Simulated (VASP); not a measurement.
# CsHS (P1) in VASP: further runs

The runs below take CsHS through single point, with PBE+D3(BJ).

Program: VASP 6.6.1. These are calculated values, not measurements. Logs are shortened: lines on timing, memory, paths and dates and some standing lists are left out, and cuts for length are marked.

## Step 1: The cell of the first run

The typed cell holds 12 atoms: a = 7.383 Å, b = 7.382 Å, c = 7.399 Å, α = 112.15°, β = 108.62°, γ = 107.83°.

## Step 2: Single point, PBE+D3(BJ)

INCAR

```
PREC = Accurate
ENCUT = 520
EDIFF = 1E-6
ISMEAR = 0
SIGMA = 0.02
LREAL = F
LASPH = T
NELM = 100
ALGO = Normal
ISIF = 2
LWAVE = F
LCHARG = F
GGA = PE
IVDW = 12
NBANDS = 44
```

KPOINTS

```
Automatic mesh
0
Gamma
  4 4 4
```

POSCAR

```
CsHS
1.0
   -4.1311845845      4.3043175779      4.3486327515
    4.1169639646     -4.3173663347      4.3475835076
    4.1327197028      4.3189014531     -4.3603161377
Cs H S
4 4 4
Direct
    0.2199055206      0.7347997645      0.4822880079
    0.2353360927      0.2520135683     -0.0195215968
    0.7154160133      0.7308437040     -0.0018181453
    0.7348329417      0.2313879284      0.4832499651
    0.3842087038      0.3870959673      0.4815374755
    0.2173377478      0.9061581394      0.1409405910
    0.7274156518      0.0755404066      0.8323102398
    0.8807947848      0.7389158282      0.6583279721
    0.2109767345      0.7386595481      0.9711906154
    0.2267817562      0.2265099585      0.4760876264
    0.7189523363      0.7350737794      0.4999439871
    0.7280417166      0.2430014074     -0.0045367382
```

Potentials or basis: VASP PAW PBE potentials, release 64 (Cs_sv, H, S).

Run with:

```console
$ cat potpaw_PBE.64/Cs_sv/POTCAR potpaw_PBE.64/H/POTCAR potpaw_PBE.64/S/POTCAR > POTCAR
$ mpirun -np 1 vasp_std > vasp.out
```

OUTCAR:

```text
PREC = Accurate
   ENCUT = 520
   EDIFF = 1E-6
   ISMEAR = 0
   LREAL = F
   LASPH = T
   NELM = 100
   ISIF = 2
   GGA = PE
   IVDW = 12
 IVDW          = 12

 ion  position               nearest neighbor table
   1  0.220  0.735  0.482-
   2  0.235  0.252  0.980-
   3  0.715  0.731  0.998-
   4  0.735  0.231  0.483-
   5  0.384  0.387  0.482-  10 1.36
   6  0.217  0.906  0.141-   9 1.37
   7  0.727  0.076  0.832-  12 1.36
   8  0.881  0.739  0.658-  11 1.36
   9  0.211  0.739  0.971-   6 1.37
  10  0.227  0.227  0.476-   5 1.36
  11  0.719  0.735  0.500-   8 1.36
  12  0.728  0.243  0.995-   7 1.36

  LATTYP: Found a triclinic cell.
 ALAT       =     7.3817698900
 B/A-ratio  =     1.6614298880
 C/A-ratio  =     1.8683671958
 COS(alpha) =     0.0014844108
 COS(beta)  =     0.5021016648
 COS(gamma) =     0.8293115094

  Lattice vectors:

 A1 = (  -4.1169639646,   4.3173663347,  -4.3475835076)
 A2 = (   0.0157557382,   8.6362677878,  -8.7078996453)
 A3 = ( -12.3681827503,  -4.3073878147,  -4.3231674913)

Analysis of symmetry for initial positions (statically):
=====================================================================
 Subroutine PRICEL returns:
 Original cell was already a primitive cell.

 Routine SETGRP: Setting up the symmetry group for a
 triclinic supercell.

 Subroutine GETGRP returns: Found  1 space group operations
 (whereof  1 operations were pure point group operations)
 out of a pool of  2 trial point group operations.

The static configuration has the point symmetry C_1 .

Analysis of symmetry for dynamics (positions and initial velocities):
=====================================================================
 Subroutine PRICEL returns:
 Original cell was already a primitive cell.

 Routine SETGRP: Setting up the symmetry group for a
 triclinic supercell.

 Subroutine GETGRP returns: Found  1 space group operations
 (whereof  1 operations were pure point group operations)
 out of a pool of  2 trial point group operations.

The dynamic configuration has the point symmetry C_1 .

 Subroutine INISYM returns: Found  1 space group operations
 (whereof  1 operations are pure point group operations),
 and found     1 'primitive' translations

----------------------------------------------------------------------------------------

                                     Primitive cell

  volume of cell :     309.3179

  direct lattice vectors                    reciprocal lattice vectors
    -4.131184584  4.304317578  4.348632752     0.000156142  0.116121984  0.115167038
     4.116963965 -4.317366335  4.347583508     0.121394531  0.000134459  0.115191254
     4.132719703  4.318901453 -4.360316138     0.121195768  0.115944903  0.000372164

  length of vectors
     7.382712421  7.381769890  7.398962003     0.163547504  0.167348963  0.167725291

  position of ions in fractional coordinates (direct lattice)
     0.219905521  0.734799764  0.482288008
     0.235336093  0.252013568  0.980478403
     0.715416013  0.730843704  0.998181855
     0.734832942  0.231387928  0.483249965
     0.384208704  0.387095967  0.481537475
     0.217337748  0.906158139  0.140940591
     0.727415652  0.075540407  0.832310240
     0.880794785  0.738915828  0.658327972
     0.210976735  0.738659548  0.971190615
     0.226781756  0.226509959  0.476087626
     0.718952336  0.735073779  0.499943987
     0.728041717  0.243001407  0.995463262

  ion indices of the primitive-cell ions
   primitive index   ion index
                 1           1
                 2           2
                 3           3
                 4           4
                 5           5
                 6           6
                 7           7
                 8           8
                 9           9
                10          10
                11          11
                12          12

----------------------------------------------------------------------------------------

 KPOINTS: Automatic mesh

Automatic generation of k-mesh.
 Grid dimensions read from file:
 generate k-points for:    4    4    4

 Generating k-lattice:

  Cartesian coordinates                     Fractional coordinates (reciprocal lattice)
     0.000039035  0.029030496  0.028791759     0.250000000 -0.000000000  0.000000000
     0.030348633  0.000033615  0.028797814     0.000000000  0.250000000  0.000000000
     0.030298942  0.028986226  0.000093041     0.000000000 -0.000000000  0.250000000

  Length of vectors
     0.040886876  0.041837241  0.041931323

  Shift w.r.t. Gamma in fractional coordinates (k-lattice)
     0.000000000  0.000000000  0.000000000

 Subroutine IBZKPT returns following result:
 ===========================================

 Found     36 irreducible k-points:

 Following reciprocal coordinates:
            Coordinates               Weight
  0.000000  0.000000  0.000000      1.000000
  0.250000  0.000000 -0.000000      2.000000
  0.500000  0.000000 -0.000000      1.000000
  0.000000  0.250000  0.000000      2.000000
  0.250000  0.250000 -0.000000      2.000000
  0.500000  0.250000 -0.000000      2.000000
[... 16 lines left out ...]
 -0.000000 -0.250000  0.250000      2.000000
  0.250000 -0.250000  0.250000      2.000000
 [... further k-points ...]
   k-points           NKPTS =     36   k-points in BZ     NKDIM =     36   number of bands    NBANDS=     44
   number of dos      NEDOS =    301   number of ions     NIONS =     12
   total plane-waves  NPLWV = 175616
   dimension x,y,z NGX =    56 NGY =   56 NGZ =   56
   dimension x,y,z NGXF=   112 NGYF=  112 NGZF=  112
   ions per type =               4   4   4
   NGX,Y,Z   is equivalent  to a cutoff of  12.61, 12.61, 12.58 a.u.
   NGXF,Y,Z  is equivalent  to a cutoff of  25.22, 25.22, 25.17 a.u.
 SYSTEM =  unknown system
   PREC   = accura    normal or accurate (medium, high low for compatibility)
   ISTART =      0    job   : 0-new  1-cont  2-samecut
   ICHARG =      2    charge: 1-file 2-atom 10-const
   ISPIN  =      1    spin polarized calculation?
   LNONCOLLINEAR =      F non collinear calculations
   LSORBIT =      F    spin-orbit coupling
   LASPH  =      T    aspherical Exc in radial PAW
   ENCUT  =  520.0 eV  38.22 Ry    6.18 a.u.  13.73 13.73 13.76*2*pi/ulx,y,z
   NELM   =    100;   NELMIN=  2; NELMDL= -5     # of ELM steps
   EDIFF  = 0.1E-05   stopping-criterion for ELM
   LREAL  =      F    real-space projection
   EDIFFG = 0.1E-04   stopping-criterion for IOM
   NSW    =      0    number of steps for IOM
   IBRION =     -1    ionic relax: 0-MD 1-quasi-New 2-CG
   NFREE  =      0    steps in history (QN), initial steepest desc. (CG)
   ISIF   =      2    stress and relaxation
   ISYM   =      2    0-nonsym 1-usesym 2-fastsym
   POTIM  = 0.5000    time-step for ionic-motion
   TEBEG  =    0.0;   TEEND  =   0.0 temperature during run
   PSTRESS=    0.0 pullay stress
   NELECT =      64.0000    total number of electrons
   NUPDOWN=      -1.0000    fix difference up-down
   EMIN   =  10.00;   EMAX   =-10.00  energy-range for DOS
   EFERMI =   0.00;   METHOD = LEGACY
   ISMEAR =     0;   SIGMA  =   0.02  broadening in eV -4-tet -1-fermi 0-gaus
   EFERMI_NEDOS =   21; number of points for ismear=-14 and -15
   IALGO  =     38    algorithm
   IMIX   =      4    mixing-type and parameters
     AMIX     =   0.40;   BMIX     =  1.00
     AMIX_MAG =   1.60;   BMIX_MAG =  1.00
  volume/ion in A,a.u.               =      25.78       173.95
  Fermi-wavevector in a.u.,A,eV,Ry     =   0.968277  1.829779 12.756294  0.937561
  Thomas-Fermi vector in A             =   2.098233
   LORBIT       =      0    0 simple, 1 ext, 2 COOP (PROOUT), +10 PAW based schemes
   GGA     = PE    functional components
   LHFCALC =     F    Hartree Fock is set to
   AEXX    =    0.0000 exact exchange contribution
   IVDW    =    12    specifies the selected vdW correction
   LEPSILON=     F    determine dielectric tensor
   LRPA    =     F    only Hartree local field effects (RPA)
 non-spin polarized calculation
 Gauss-broadening in eV      SIGMA  =   0.02
  energy-cutoff  :      520.00
  volume of cell :      309.32
 maximum number of plane-waves:      8352
 NGX is ok and might be reduce to    56
   NGX = 27   NGY = 27   NGZ = 27

 number of electron      63.9999997 magnetization

 Free energy of the ion-electron system (eV)
  ---------------------------------------------------
  ext. energy  EPLUGINS =         0.00000000
  ---------------------------------------------------
  free energy    TOTEN  =       -42.67580575 eV

  energy without entropy =      -42.67580575  energy(sigma->0) =      -42.67580575

 E-fermi :   1.1783     XC(G=0):  -8.1805

 val. band max:        1.0430496193   @ k =   0.0000   0.0000   0.0000
 cond. band min:       4.1150337951   @ k =   0.0000   0.0000   0.0000
 fundamental gap:      3.0719841757
 Fermi energy:         1.1782611366

 k-point     1 :       0.0000    0.0000    0.0000
  band No.  band energies     occupation
      1     -19.8716      2.00000
      2     -19.7766      2.00000
      3     -19.7486      2.00000
      4     -19.7454      2.00000
      5     -10.9246      2.00000
      6     -10.6982      2.00000
[... 36 lines left out ...]
     43       6.8271      0.00000
     44       6.9044      0.00000

 k-point     2 :       0.2500    0.0000   -0.0000
  band No.  band energies     occupation
      1     -19.8574      2.00000
      2     -19.7904      2.00000
      3     -19.7529      2.00000
      4     -19.7410      2.00000
      5     -10.9366      2.00000
      6     -10.7558      2.00000
[... 1026 lines left out ...]
 k-point    24 :       0.2500   -0.2500    0.2500
  band No.  band energies     occupation
      1     -19.8471      2.00000
      2     -19.7981      2.00000
      3     -19.7691      2.00000
      4     -19.7265      2.00000
      5     -10.9687      2.00000
      6     -10.7878      2.00000
[... 36 lines left out ...]
     43       7.2489      0.00000
     44       7.3839      0.00000

 [... further k-points ...]

------------------------ aborting loop because EDIFF is reached ----------------------------------------

 Edisp (eV)   -2.02592

 E8    (eV) :    -0.9719

  FORCE on cell =-STRESS in cart. coord.  units (eV):
  Direction    XX          YY          ZZ          XY          YZ          ZX
  --------------------------------------------------------------------------------------
  -------------------------------------------------------------------------------------
  Total      -0.15871    -0.04215    -0.09463    -0.00270    -0.00199     0.00426
  in kB      -0.82205    -0.21834    -0.49016    -0.01396    -0.01030     0.02206
  external pressure =       -0.51 kB  Pullay stress =        0.00 kB

 VOLUME and BASIS-vectors are now :
 -----------------------------------------------------------------------------
  energy-cutoff  :      520.00
  volume of cell :      309.32
      direct lattice vectors                 reciprocal lattice vectors
    -4.131184584  4.304317578  4.348632752     0.000156142  0.116121984  0.115167038
     4.116963965 -4.317366335  4.347583508     0.121394531  0.000134459  0.115191254
     4.132719703  4.318901453 -4.360316138     0.121195768  0.115944903  0.000372164

 POSITION                                       TOTAL-FORCE (eV/Angst)
 -----------------------------------------------------------------------------------
      4.10984     -0.14290      2.04796         0.000765      0.000781      0.000699
      4.11736      4.15952     -2.15616         0.000782     -0.000441     -0.003085
      4.17855      4.23511      1.93610        -0.000722     -0.000793      0.001585
     -0.08598      4.25108      2.09437         0.001033     -0.001249     -0.002567
      1.99648      2.06223      1.25406        -0.001438     -0.000306     -0.083005
      3.41523     -2.36802      4.27017        -0.078246     -0.001107     -0.000406
      0.74561      6.39956     -0.13745         0.081383     -0.001074      0.000602
      2.12405      3.44430      4.17223        -0.000407     -0.079345     -0.001452
      6.18311      1.91352     -0.10585         0.077423      0.006588      0.000675
      1.96319      2.05439     -0.10493         0.006021     -0.000144      0.082622
      2.12228      2.08023      4.14234        -0.003505      0.076193      0.004919
      2.10672      6.38390     -0.11808        -0.083089      0.000896     -0.000587
 -----------------------------------------------------------------------------------
    total drift:                               -0.000200      0.000274      0.000087

  FREE ENERGIE OF THE ION-ELECTRON SYSTEM (eV)
  ---------------------------------------------------
  free  energy   TOTEN  =       -44.7017222542 eV

  energy  without entropy=      -44.7017222542  energy(sigma->0) =      -44.70172225
```

It took 10 min on 1 thread of AMD EPYC 7R43 (Zen 3), shared host; peak memory 0.61 GiB.

Results:

| Item | Value |
| --- | --- |
| Free energy | -44.7017 eV |
| Pressure | -0.1 GPa |
| Largest force | 0.083 eV/Å |
| Band gap on the k mesh | 3.07 eV |
| Dispersion energy per atom | -0.169 eV |

Forces on the atoms (eV/Å):
```
Cs   0.001  0.001  0.001
Cs   0.001  0.000 -0.003
Cs  -0.001 -0.001  0.002
Cs   0.001 -0.001 -0.003
H   -0.001  0.000 -0.083
H   -0.078 -0.001  0.000
H    0.081 -0.001  0.001
H    0.000 -0.079 -0.001
S    0.077  0.007  0.001
S    0.006  0.000  0.083
S   -0.004  0.076  0.005
S   -0.083  0.001 -0.001
```

Caveat: spin-orbit coupling is left out, which moves the levels of the heavy elements. A k mesh can miss the band edges.

## Step 3: Single point, PBE+D3(BJ)

INCAR

```
SYSTEM = CsHS
ALGO = Normal ; EDIFF = 1E-6
ENCUT = 520 ; GGA = PE
ISIF = 2 ; ISMEAR = 0
IVDW = 12 ; LASPH = .TRUE.
LCHARG = .TRUE. ; LELF = .TRUE.
LREAL = .FALSE. ; LVHAR = .TRUE.
LWAVE = .FALSE. ; NBANDS = 44
NELM = 60 ; PREC = Accurate
SIGMA = 0.02
```

KPOINTS

```
k-points
0
G
  4 4 4
  0 0 0
```

POSCAR

```
CsHS
1.0
   -4.1204446320      4.3067674028      4.3381002043
    4.1313809378     -4.3191972673      4.3590214303
    4.1191835643      4.3179361997     -4.3492294566
Cs H S
4 4 4
Direct
    0.2651653032      0.7484052340      0.4965185078
    0.2843934983      0.2826688217      0.0151827997
    0.7648667652      0.7452346757      0.0167906659
    0.7801140045      0.2624873350      0.5150430546
    0.2727290597      0.1052355614      0.3482516240
    0.1194185779      0.7774565425     -0.1418527481
    0.6157659375      0.0974416435      1.0031443815
    0.7822208102      0.9232028952      0.6884355574
    0.2812053031      0.7810365551      0.0162547380
    0.2720264869      0.2675992974      0.5150983462
    0.7889709042      0.7601119753      0.5274528048
    0.7731233493      0.2491194635      0.9996802681
```

Potentials or basis: VASP PAW PBE potentials, release 64 (Cs_sv, H, S).

Run with:

```console
$ cat potpaw_PBE.64/Cs_sv/POTCAR potpaw_PBE.64/H/POTCAR potpaw_PBE.64/S/POTCAR > POTCAR
$ mpirun -np 1 vasp_std > vasp.out
```

Run time: 12 min. Hardware: 1 thread of Intel Xeon 8259CL, shared host; peak memory 0.66 GiB.

The run converged. Its results:

* Free energy: -44.7019 eV
* Pressure: -0.1 GPa
* Largest force: 0.081 eV/Å
* Band gap on the k mesh: 3.07 eV
* Dispersion energy per atom: -0.169 eV

Forces in eV/Å, atoms in the order of the input:
```
Cs   0.002  0.001  0.002
Cs  -0.001  0.002 -0.002
Cs   0.001  0.000  0.003
Cs   0.000 -0.001 -0.001
H    0.079  0.001 -0.001
H    0.000  0.079  0.001
H   -0.002  0.000  0.081
H   -0.078  0.002  0.001
S   -0.003 -0.077 -0.005
S   -0.081 -0.001  0.001
S    0.077 -0.007 -0.001
S    0.006  0.000 -0.081
```

Levels at points of the mesh, in eV from the valence-band top:
| k point | band 30 | band 31 | band 32 | band 33 | band 34 | band 35 |
| --- | --- | --- | --- | --- | --- | --- |
| (0.00, 0.00, 0.00) | -0.49 | 0.00 | 0.00 | 3.07 | 3.15 | 3.29 |
| (0.50, 0.00, 0.00) | -0.67 | -0.52 | -0.25 | 4.04 | 4.14 | 4.41 |
| (0.00, 0.50, 0.00) | -0.68 | -0.48 | -0.14 | 3.91 | 4.32 | 4.63 |
| (0.50, 0.50, 0.00) | -0.58 | -0.49 | -0.15 | 3.86 | 4.50 | 4.55 |
| (0.00, 0.00, 0.50) | -0.59 | -0.47 | -0.15 | 3.92 | 4.45 | 4.55 |
| (0.50, 0.00, 0.50) | -0.69 | -0.47 | -0.15 | 3.88 | 4.35 | 4.64 |
| (0.00, 0.50, 0.50) | -0.66 | -0.52 | -0.24 | 4.07 | 4.13 | 4.42 |
| (0.50, 0.50, 0.50) | -0.85 | -0.30 | -0.29 | 4.24 | 4.65 | 4.65 |

Caveat: spin-orbit coupling is left out, which moves the levels of the heavy elements.
